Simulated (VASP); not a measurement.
Co: single point with RPBE

The system is Co.

```
Co
1.0
     2.79972    0.00000    0.00000
     0.00000    2.79972    0.00000
     0.00000    0.00000    2.79972
Co
2
Direct
  0.00000 0.00000 0.00000
  0.50000 0.50000 0.50000
```

This isn't the form of Co at room conditions, which is hcp.

| Property | Result |
| --- | --- |
| Program | VASP 6.6.1 |
| Task | single point |
| Functional | RPBE |
| Potentials or basis | VASP PAW PBE potentials, release 64 (Co) |
| Cutoff | 520 eV |
| k mesh | 11 × 11 × 11 |
| Occupations | fermi-dirac, width 0.05 eV |
| Spin | collinear spin, antiferromagnetic start |
| Starting moments | [1.7, -1.7] μB |
| Dipole correction | no |
| Further INCAR settings | ALGO = Normal; EDIFF = 1e-07; NBANDS = 20 |

* Pressure: -0.6 GPa
* Band gap on the k mesh: zero (filled and empty bands overlap)
* Net moment: 0.00 μB per cell
* Site moments: Co +0.87, -0.87 μB
* Valence electrons inside the program's atomic spheres: Co 8.25

Levels at points of the mesh, in eV from the Fermi level:
Spin up:
```tsv
k point	band 5	band 6	band 7	band 8	band 9	band 10	band 11	band 12	band 13	band 14
(0.00, 0.00, 0.00)	-1.85	-1.85	-0.28	-0.28	0.55	0.55	0.55	9.99	9.99	9.99
```
Spin down:
| k point | band 5 | band 6 | band 7 | band 8 | band 9 | band 10 | band 11 | band 12 | band 13 | band 14 |
| --- | --- | --- | --- | --- | --- | --- | --- | --- | --- | --- |
| (0.00, 0.00, 0.00) | -1.85 | -1.85 | -0.28 | -0.28 | 0.55 | 0.55 | 0.55 | 9.99 | 9.99 | 9.99 |

Run time: 40 s on 1 thread of Intel(R) Xeon(R) Platinum 8488C (Sapphire Rapids), on a shared host, peak memory 0.17 GiB.

Caveat: the antiferromagnetic order is the one typed at the start, and another may lie lower; the PAW data sets were made with another functional, which shifts forces and pressure a little.
